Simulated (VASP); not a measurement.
# HfO2 in VASP: further runs

The runs below take HfO2 through single point, with PBE.

All numbers are computed with VASP 6.6.1; they aren't measurements. Logs are shortened: lines on timing, memory, paths and dates and some standing lists are left out, and cuts for length are marked.

### 1 The cell of the first run

The cell holds a disordered packing, 15 atoms: a = 6.724 Å, b = 5.711 Å, c = 5.714 Å, α = 94.29°, β = 102.33°, γ = 77.70°.

### 2 Single point, PBE

INCAR

```
  PREC = Accurate
  ENCUT = 520
  EDIFF = 1E-7
  ISMEAR = 0
  SIGMA = 0.1
  LREAL = Auto
  LASPH = T
  NELM = 80
  ALGO = Normal
  ISIF = 2
  LWAVE = F
  LCHARG = F
  GGA = PE
  ISYM = 0
  NBANDS = 68
```

KPOINTS

```
Automatic mesh
0
Gamma
  2 2 2
  0.5 0.5 0.5
```

POSCAR

```
HfO2
1.0
    6.6594580326      0.6721579944     -0.6464007647
    0.6397963057      5.6725981290     -0.1697367333
   -0.6630083582     -0.1855735839      5.6727529356
Hf O
5 10
Direct
    0.8704355812      0.7575923997      0.2455299513
    0.8414049589      0.2002453119      0.8393306102
    0.3079528736      0.3541306301      0.6487113670
    0.3360024364      0.9486914938      0.0903576258
    0.5887304316      0.7548946202      0.6451196694
    0.0890912001      0.4999352465      0.3910113551
    0.1553149706      0.2214426421      0.8602398754
    0.3585321135      0.0354316770      0.4586148196
    0.8185460512      0.5684227705      0.9264787543
    1.0218871570      0.9697037697      0.1118404638
    0.5880172306      0.0567844881      0.9457043091
    0.5867827127      0.6995915884      0.2771811158
    0.5910254024      0.3868441658      0.5894729699
    0.8310885478      0.9288336108      0.5862459534
    0.3466772011      0.6953324507      0.8195265534
```

Potentials or basis: VASP PAW PBE potentials, release 64 (Hf_pv, O).

Launch:

```bash
cat potpaw_PBE.64/Hf_pv/POTCAR potpaw_PBE.64/O/POTCAR > POTCAR
mpirun -np 1 vasp_std > vasp.out
```

OUTCAR:

```text
PREC = Accurate
   ENCUT = 520
   EDIFF = 1E-7
   ISMEAR = 0
   LREAL = Auto
   LASPH = T
   NELM = 80
   ISIF = 2
   GGA = PE
   ISYM = 0

 ion  position               nearest neighbor table
   1  0.870  0.758  0.246-   6 1.94  10 2.02  12 2.05   9 2.05  14 2.15  11 2.67   5 3.27   4 3.46
                             2 3.51   5 3.55   3 3.78   2 3.81   4 3.82
   2  0.841  0.200  0.839-  14 2.04   9 2.11  13 2.11  10 2.11   7 2.12  11 2.25   5 3.35   4 3.38
                             5 3.40   3 3.46   1 3.51   1 3.81   3 3.82
   3  0.308  0.354  0.649-   6 1.94   7 2.02   8 2.05  13 2.05  15 2.15  11 2.65   5 3.27   2 3.46
                             4 3.50   5 3.54   1 3.78   4 3.81   2 3.82
   4  0.336  0.949  0.090-  15 2.04   8 2.11  12 2.11   7 2.11  10 2.12  11 2.25   5 3.35   2 3.38
                             5 3.40   1 3.46   3 3.50   3 3.81   1 3.82
   5  0.589  0.755  0.645-  13 2.10  12 2.10   8 2.14   9 2.14  14 2.17  15 2.18  11 2.34   1 3.27
                             3 3.27   2 3.35   4 3.35   2 3.40   4 3.40   3 3.54   1 3.55
   6  0.089  0.500  0.391-   1 1.94   3 1.94
   7  0.155  0.221  0.860-   3 2.02   4 2.11   2 2.12
   8  0.359  0.035  0.459-   3 2.05   4 2.11   5 2.14
   9  0.819  0.568  0.926-   1 2.05   2 2.11   5 2.14
  10  0.022  0.970  0.112-   1 2.02   2 2.11   4 2.12
  11  0.588  0.057  0.946-   2 2.25   4 2.25   5 2.34   3 2.65   1 2.67
  12  0.587  0.700  0.277-   1 2.05   5 2.10   4 2.11
  13  0.591  0.387  0.589-   3 2.05   5 2.10   2 2.11
  14  0.831  0.929  0.586-   2 2.04   1 2.15   5 2.17
  15  0.347  0.695  0.820-   4 2.04   3 2.15   5 2.18

IMPORTANT INFORMATION: All symmetrisations will be switched off!
NOSYMM: (Re-)initialisation of all symmetry stuff for point group C_1.

----------------------------------------------------------------------------------------

                                     Primitive cell

  volume of cell :     209.3683

  direct lattice vectors                    reciprocal lattice vectors
     6.659458033  0.672157994 -0.646400765     0.153546372 -0.016797523  0.017396378
     0.639796306  5.672598129 -0.169736733    -0.017638920  0.178388437  0.003774081
    -0.663008358 -0.185573584  5.672752936     0.016968573  0.003423583  0.178376468

  length of vectors
     6.724433925  5.711087410  5.714380413     0.155438988  0.179298103  0.179214446

  position of ions in fractional coordinates (direct lattice)
     0.870435581  0.757592400  0.245529951
     0.841404959  0.200245312  0.839330610
     0.307952874  0.354130630  0.648711367
     0.336002436  0.948691494  0.090357626
     0.588730432  0.754894620  0.645119669
     0.089091200  0.499935247  0.391011355
     0.155314971  0.221442642  0.860239875
     0.358532113  0.035431677  0.458614820
     0.818546051  0.568422770  0.926478754
     0.021887157  0.969703770  0.111840464
     0.588017231  0.056784488  0.945704309
     0.586782713  0.699591588  0.277181116
     0.591025402  0.386844166  0.589472970
     0.831088548  0.928833611  0.586245953
     0.346677201  0.695332451  0.819526553

  ion indices of the primitive-cell ions
   primitive index   ion index
                 1           1
                 2           2
                 3           3
                 4           4
                 5           5
                 6           6
                 7           7
                 8           8
                 9           9
                10          10
                11          11
                12          12
                13          13
                14          14
                15          15

----------------------------------------------------------------------------------------

 KPOINTS: Automatic mesh

Automatic generation of k-mesh.
 Grid dimensions read from file:
 generate k-points for:    2    2    2

 Generating k-lattice:

  Cartesian coordinates                     Fractional coordinates (reciprocal lattice)
     0.076773186 -0.008398761  0.008698189     0.500000000  0.000000000 -0.000000000
    -0.008819460  0.089194219  0.001887041    -0.000000000  0.500000000  0.000000000
     0.008484286  0.001711791  0.089188234     0.000000000  0.000000000  0.500000000

  Length of vectors
     0.077719494  0.089649052  0.089607223

  Shift w.r.t. Gamma in fractional coordinates (k-lattice)
     0.500000000  0.500000000  0.500000000

 Subroutine IBZKPT returns following result:
 ===========================================

 Found      4 irreducible k-points:

 Following reciprocal coordinates:
            Coordinates               Weight
  0.250000  0.250000  0.250000      2.000000
 -0.250000  0.250000  0.250000      2.000000
  0.250000 -0.250000  0.250000      2.000000
 -0.250000 -0.250000  0.250000      2.000000
   k-points           NKPTS =      4   k-points in BZ     NKDIM =      4   number of bands    NBANDS=     68
   number of dos      NEDOS =    301   number of ions     NIONS =     15
   total plane-waves  NPLWV =  88200
   dimension x,y,z NGX =    50 NGY =   42 NGZ =   42
   dimension x,y,z NGXF=   100 NGYF=   84 NGZF=   84
   ions per type =               5  10
   NGX,Y,Z   is equivalent  to a cutoff of  12.36, 12.23, 12.22 a.u.
   NGXF,Y,Z  is equivalent  to a cutoff of  24.72, 24.45, 24.44 a.u.
 SYSTEM =  unknown system
   PREC   = accura    normal or accurate (medium, high low for compatibility)
   ISTART =      0    job   : 0-new  1-cont  2-samecut
   ICHARG =      2    charge: 1-file 2-atom 10-const
   ISPIN  =      1    spin polarized calculation?
   LNONCOLLINEAR =      F non collinear calculations
   LSORBIT =      F    spin-orbit coupling
   LASPH  =      T    aspherical Exc in radial PAW
   ENCUT  =  520.0 eV  38.22 Ry    6.18 a.u.  12.50 10.62 10.62*2*pi/ulx,y,z
   NELM   =     80;   NELMIN=  2; NELMDL= -5     # of ELM steps
   EDIFF  = 0.1E-06   stopping-criterion for ELM
   LREAL  =      T    real-space projection
   EDIFFG = 0.1E-05   stopping-criterion for IOM
   NSW    =      0    number of steps for IOM
   IBRION =     -1    ionic relax: 0-MD 1-quasi-New 2-CG
   NFREE  =      0    steps in history (QN), initial steepest desc. (CG)
   ISIF   =      2    stress and relaxation
   ISYM   =      0    0-nonsym 1-usesym 2-fastsym
   POTIM  = 0.5000    time-step for ionic-motion
   TEBEG  =    0.0;   TEEND  =   0.0 temperature during run
   PSTRESS=    0.0 pullay stress
   NELECT =     110.0000    total number of electrons
   NUPDOWN=      -1.0000    fix difference up-down
   EMIN   =  10.00;   EMAX   =-10.00  energy-range for DOS
   EFERMI =   0.00;   METHOD = LEGACY
   ISMEAR =     0;   SIGMA  =   0.10  broadening in eV -4-tet -1-fermi 0-gaus
   EFERMI_NEDOS =   21; number of points for ismear=-14 and -15
   IALGO  =     38    algorithm
   IMIX   =      4    mixing-type and parameters
     AMIX     =   0.40;   BMIX     =  1.00
     AMIX_MAG =   1.60;   BMIX_MAG =  1.00
  volume/ion in A,a.u.               =      13.96        94.19
  Fermi-wavevector in a.u.,A,eV,Ry     =   1.320998  2.496324 23.742641  1.745035
  Thomas-Fermi vector in A             =   2.450783
   LORBIT       =      0    0 simple, 1 ext, 2 COOP (PROOUT), +10 PAW based schemes
   GGA     = PE    functional components
   LHFCALC =     F    Hartree Fock is set to
   AEXX    =    0.0000 exact exchange contribution
   IVDW    =     0    specifies the selected vdW correction
   LEPSILON=     F    determine dielectric tensor
   LRPA    =     F    only Hartree local field effects (RPA)
 non-spin polarized calculation
 Gauss-broadening in eV      SIGMA  =   0.10
  energy-cutoff  :      520.00
  volume of cell :      209.37
 maximum number of plane-waves:      5649
 NGX is ok and might be reduce to    50
   NGX = 25   NGY = 21   NGZ = 21

 number of electron     110.0000021 magnetization

 Free energy of the ion-electron system (eV)
  ---------------------------------------------------
  ext. energy  EPLUGINS =         0.00000000
  ---------------------------------------------------
  free energy    TOTEN  =      -150.38051308 eV

  energy without entropy =     -150.38051308  energy(sigma->0) =     -150.38051308

 E-fermi :   1.7120     XC(G=0): -10.1678

 val. band max:        1.2615524772   @ k =  -0.2500  -0.2500   0.2500
 cond. band min:       5.6209580300   @ k =   0.2500  -0.2500   0.2500
 fundamental gap:      4.3594055529
 Fermi energy:         1.7120028532

 k-point     1 :       0.2500    0.2500    0.2500
  band No.  band energies     occupation
      1     -28.2327      2.00000
      2     -28.2164      2.00000
      3     -28.1836      2.00000
      4     -28.1256      2.00000
      5     -28.1015      2.00000
      6     -28.0209      2.00000
[... 59 lines left out ...]
     66       7.6793      0.00000
     67       7.9540      0.00000

 k-point     2 :      -0.2500    0.2500    0.2500
  band No.  band energies     occupation
      1     -28.2323      2.00000
      2     -28.2168      2.00000
      3     -28.1836      2.00000
      4     -28.1259      2.00000
      5     -28.1010      2.00000
      6     -28.0211      2.00000
[... 59 lines left out ...]
     66       7.6832      0.00000
     67       7.9464      0.00000

 k-point     3 :       0.2500   -0.2500    0.2500
  band No.  band energies     occupation
      1     -28.2317      2.00000
      2     -28.2197      2.00000
      3     -28.1869      2.00000
      4     -28.1293      2.00000
      5     -28.1132      2.00000
      6     -28.0104      2.00000
[... 59 lines left out ...]
     66       7.6980      0.00000
     67       7.8799      0.00000

 k-point     4 :      -0.2500   -0.2500    0.2500
  band No.  band energies     occupation
      1     -28.2359      2.00000
      2     -28.2214      2.00000
      3     -28.1851      2.00000
      4     -28.1305      2.00000
      5     -28.1150      2.00000
      6     -28.0175      2.00000
[... 59 lines left out ...]
     66       7.5872      0.00000
     67       7.9715      0.00000
 [bands above 67 left out]

------------------------ aborting loop because EDIFF is reached ----------------------------------------

  FORCE on cell =-STRESS in cart. coord.  units (eV):
  Direction    XX          YY          ZZ          XY          YZ          ZX
  --------------------------------------------------------------------------------------
  -------------------------------------------------------------------------------------
  Total       -2.9617629     -2.9481355     -2.9773661      0.1333500      0.1017522     -0.1118769
  in kB      -22.6646943    -22.5604109    -22.7840963      1.0204523      0.7786523     -0.8561307
  external PRESSURE =     -22.6697338 kB  Pullay stress =       0.0000000 kB

 VOLUME and BASIS-vectors are now :
 -----------------------------------------------------------------------------
  energy-cutoff  :      520.00
  volume of cell :      209.37
      direct lattice vectors                 reciprocal lattice vectors
     6.659458033  0.672157994 -0.646400765     0.153546372 -0.016797523  0.017396378
     0.639796306  5.672598129 -0.169736733    -0.017638920  0.178388437  0.003774081
    -0.663008358 -0.185573584  5.672752936     0.016968573  0.003423583  0.178376468

 POSITION                                       TOTAL-FORCE (eV/Angst)
 -----------------------------------------------------------------------------------
      6.11855      4.83702      0.70159        -0.039671     -0.045134     -0.023781
      5.17493      1.54571      4.18344         0.022962     -0.019254     -0.039636
      1.84727      2.09545      3.42081         0.040888     -0.024547     -0.044898
      2.78466      5.59062      0.13436        -0.022729     -0.034292     -0.014854
      3.97588      4.55822      3.15092         0.000686     -0.025949     -0.024957
      0.65391      2.82325      2.07566        -0.002012      0.046910      0.047636
      0.60565      1.20091      4.74195         0.010756     -0.052816     -0.009091
      2.10623      0.35687      2.36384         0.059829      0.010295     -0.002135
      5.20048      3.60270      4.63009        -0.051299     -0.003984      0.010501
      0.69202      5.49470      0.45570        -0.012693     -0.009889     -0.050468
      3.32520      0.54186      4.97501         0.001131     -0.039179     -0.040737
      4.17148      4.31148      1.07434         0.031312      0.129875      0.043026
      3.79258      2.48228      2.89623        -0.034649      0.046570      0.128234
      5.74018      5.71873      2.63075        -0.061639      0.000074      0.023052
      2.21020      4.02528      4.30686         0.057129      0.021319     -0.001891
 -----------------------------------------------------------------------------------
    total drift:                                0.005481      0.001494     -0.011843

  FREE ENERGIE OF THE ION-ELECTRON SYSTEM (eV)
  ---------------------------------------------------
  free  energy   TOTEN  =      -150.3805130774 eV

  energy  without entropy=     -150.3805130773  energy(sigma->0) =     -150.38051308
```

It took 3.2 min on 1 thread of Intel Xeon 8259CL, shared host; peak memory 0.29 GiB.

What came out:

```
Free energy            : -150.3805 eV
Pressure               : -2.3 GPa
Largest force          : 0.141 eV/Å
Band gap on the k mesh : 4.36 eV (least direct gap 4.37 eV)
```

Forces on the atoms (eV/Å):
```
Hf  -0.040 -0.045 -0.024
Hf   0.023 -0.019 -0.040
Hf   0.041 -0.025 -0.045
Hf  -0.023 -0.034 -0.015
Hf   0.001 -0.026 -0.025
O   -0.002  0.047  0.048
O    0.011 -0.053 -0.009
O    0.060  0.010 -0.002
O   -0.051 -0.004  0.011
O   -0.013 -0.010 -0.050
O    0.001 -0.039 -0.041
O    0.031  0.130  0.043
O   -0.035  0.047  0.128
O   -0.062  0.000  0.023
O    0.057  0.021 -0.002
```

Stress tensor (GPa, compression positive):
```
-2.27  0.10 -0.09
 0.10 -2.26  0.08
-0.09  0.08 -2.28
```

Caveat: the k points lie up to 0.56 Å⁻¹ apart; the atoms stand as in a frame of molecular dynamics; spin-orbit coupling is left out, which moves the levels of the heavy elements.

### 3 Single point, PBE

INCAR

```
PREC = Accurate
ENCUT = 520
EDIFF = 1E-6
ISMEAR = 0
SIGMA = 0.1
LREAL = Auto
LASPH = T
NELM = 100
ALGO = Normal
ISIF = 2
LWAVE = F
LCHARG = F
GGA = PE
NBANDS = 68
ISYM = 0
```

KPOINTS

```
Automatic mesh
0
Gamma
  3 3 3
```

POSCAR, as its differences from that of step 2:

```diff
@@ -17,3 +17,3 @@
     0.8185460512      0.5684227705      0.9264787543
-    1.0218871570      0.9697037697      0.1118404638
+    0.0218871570      0.9697037697      0.1118404638
     0.5880172306      0.0567844881      0.9457043091
```

Potentials or basis: VASP PAW PBE potentials, release 64 (Hf_pv, O).

Launch:

```bash
cat potpaw_PBE.64/Hf_pv/POTCAR potpaw_PBE.64/O/POTCAR > POTCAR
mpirun -np 1 vasp_std > vasp.out
```

Wall time 9.6 min (1 thread of Intel Xeon 8259CL, shared host); peak memory 0.34 GiB.

The run converged. Its results:

```
Free energy            : -150.3662 eV
Pressure               : -2.3 GPa
Largest force          : 0.145 eV/Å
Band gap on the k mesh : 3.98 eV
```

Forces in eV/Å, atoms in the order of the input:
```
Hf  -0.032 -0.036 -0.027
Hf   0.013 -0.020 -0.046
Hf   0.034 -0.028 -0.035
Hf  -0.013 -0.040 -0.016
Hf   0.001 -0.007 -0.006
O   -0.002  0.045  0.046
O    0.012 -0.047 -0.004
O    0.051  0.007 -0.015
O   -0.043 -0.016  0.007
O   -0.014 -0.005 -0.044
O    0.001 -0.045 -0.047
O    0.032  0.135  0.041
O   -0.036  0.044  0.134
O   -0.053 -0.008  0.022
O    0.049  0.021 -0.010
```

Stress tensor (GPa, compression positive):
```
-2.21  0.09 -0.07
 0.09 -2.26  0.09
-0.07  0.09 -2.28
```

Levels at points of the mesh, in eV from the valence-band top:
| k point | band 52 | band 53 | band 54 | band 55 | band 56 | band 57 | band 58 | band 59 |
| --- | --- | --- | --- | --- | --- | --- | --- | --- |
| (0.00, 0.00, 0.00) | -0.58 | -0.50 | -0.38 | 0.00 | 3.98 | 4.44 | 4.87 | 5.10 |

Caveat: the atoms stand as in a frame of molecular dynamics; spin-orbit coupling is left out, which moves the levels of the heavy elements.
